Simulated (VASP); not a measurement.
Here is a VASP 6.6.1 calculation.

File INCAR:

```
SYSTEM = Nb2O7
ALGO = Normal
EDIFF = 1E-6
EDIFFG = -0.02
ENCUT = 520
GGA = PE
IBRION = 2
ISIF = 2
ISMEAR = -1
KPAR = 2
LASPH = .True.
LCHARG = .False.
LREAL = Auto
LWAVE = .False.
NELM = 100
NSW = 80
PREC = Accurate
SIGMA = 0.05
```

File KPOINTS:

```
k-points
0
Gamma
  4 4 4
  0 0 0
```

POSCAR

```
Nb2O7
1.0
    0.0000000000      5.2845000000      5.2845000000
    5.2845000000      0.0000000000      5.2845000000
    5.2845000000      5.2845000000      0.0000000000
Nb O
4 14
Direct
    0.1250000000      0.1250000000      0.1250000000
    0.6250000000      0.1250000000      0.1250000000
    0.1250000000      0.1250000000      0.6250000000
    0.1250000000      0.6250000000      0.1250000000
    0.4390000000      0.0610000000      0.0610000000
    0.8110000000      0.1890000000      0.8110000000
    0.0610000000      0.4390000000      0.4390000000
    0.1890000000      0.8110000000      0.1890000000
    0.0610000000      0.4390000000      0.0610000000
    0.8110000000      0.8110000000      0.1890000000
    0.4390000000      0.0610000000      0.4390000000
    0.1890000000      0.1890000000      0.8110000000
    0.8110000000      0.1890000000      0.1890000000
    0.0610000000      0.0610000000      0.4390000000
    0.1890000000      0.8110000000      0.8110000000
    0.4390000000      0.4390000000      0.0610000000
    0.7500000000      0.7500000000      0.7500000000
    0.5000000000      0.5000000000      0.5000000000
```

Potentials or basis: VASP PAW PBE potentials, release 64 (Nb_sv, O).

Command:

```console
$ cat potpaw_PBE.64/Nb_sv/POTCAR potpaw_PBE.64/O/POTCAR > POTCAR
$ mpirun -np 2 vasp_std > vasp.out
```

(1) What does it give for the band gap on the k mesh?

(2) Estimate the energy gained by relaxing.

## Answers

(1) zero (bands 68 and 69 overlap by 0.14 eV).

(2) 7.4 meV/atom.

Run time: the PBE relaxation behind this (18 atoms in its input) took 17 min of wall time on 2 MPI ranks of Intel Xeon Platinum 8259CL (Skylake/Cascade Lake). The host was shared with other jobs.
